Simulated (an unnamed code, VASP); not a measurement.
# Two plane-wave programs on Ca2O

The input INCAR:

```
SYSTEM = Ca2O
ALGO = Normal ; EDIFF = 1E-6
EDIFFG = -0.01 ; ENCUT = 600
GGA = PE ; IBRION = 2
ISIF = 3 ; ISMEAR = 0
LASPH = .True. ; LCHARG = .False.
LREAL = .False. ; LWAVE = .False.
NELM = 80 ; NSW = 100
PREC = Accurate ; SIGMA = 0.1
```

File KPOINTS:

```
k-points
0
Gamma
  8 8 8
  0 0 0
```

Contents of POSCAR:

```
Ca2O
1.0
    0.0000000000      4.0110843471      4.0110843471
    4.0110843471      0.0000000000      4.0110843471
    4.0110843471      4.0110843471      0.0000000000
Ca O
4 2
Direct
    0.6250000000      0.6250000000      0.6250000000
    0.1250000000      0.6250000000      0.6250000000
    0.6250000000      0.6250000000      0.1250000000
    0.6250000000      0.1250000000      0.6250000000
    0.0000000000      0.0000000000      0.0000000000
    0.2500000000      0.2500000000      0.2500000000
```

Input for the unnamed code:

```yaml
crystal:
  lattice:
    - [0.0, 4.0110843471, 4.0110843471]
    - [4.0110843471, 0.0, 4.0110843471]
    - [4.0110843471, 4.0110843471, 0.0]
  atoms:
    - { symbol: Ca, position: [0.625, 0.625, 0.625] }
    - { symbol: Ca, position: [0.125, 0.625, 0.625] }
    - { symbol: Ca, position: [0.625, 0.625, 0.125] }
    - { symbol: Ca, position: [0.625, 0.125, 0.625] }
    - { symbol: O, position: [0.0, 0.0, 0.0] }
    - { symbol: O, position: [0.25, 0.25, 0.25] }
basis:
  ecutwfc: 420
kpoints:
  mp_grid: { grid: [8, 8, 8] }
hamiltonian:
  xc: pbe
scf:
  occupations: { method: gaussian, width: 0.1 }
output:
  forces: true
  stress: true
  eigenvalues: true
relax:
  adjacent_minimum: "off"
  f_tol: 0.01
  max_steps: 80
  cell: { stress_tol: 0.05 }
```

Alike in both runs: task relaxation of cell and atoms; functional PBE; k mesh 8 × 8 × 8; occupations gaussian, width 0.1 eV; no spin polarisation.

|  | VASP | unnamed code |
| --- | --- | --- |
| version | VASP 6.6.1 | unnamed code |
| potentials or method | VASP PAW PBE potentials, release 64 (Ca_sv, O), cutoff 600 eV | scalar-relativistic, plane waves, PAW |
| valence electrons in the cell | 52 | 52 |

|  | VASP | unnamed code | unnamed code less VASP |
| --- | --- | --- | --- |
| gap on the k mesh at the Fermi level, each at its own relaxed structure (eV) | none | none | - |
| relaxed volume (Å³/atom) | 28.73 | 28.91 | +0.177 |
| relaxed cell length with the largest relative difference (Å) | 6.247 | 6.260 | +0.0128 |

A gap of «none» marks a metal or a gap that the smearing closes.

Noted on VASP's run: the volume moved by over 15 %.

Cost of the runs:

- unnamed code: 53 s of wall time on 1 thread of an Intel Xeon Platinum 8488C (Sapphire Rapids), started by `dft run input.yaml --threads 1 --pin off --max-ram 2560MiB --backend cpu --events-out ev --progress --plain --runs-dir out`.

Each time is that of a single run on a host shared with other jobs, which can slow it. The unnamed code's time covers its whole relaxation, of 8 steps. The unnamed code was a development build. These times show the scale of the cost.
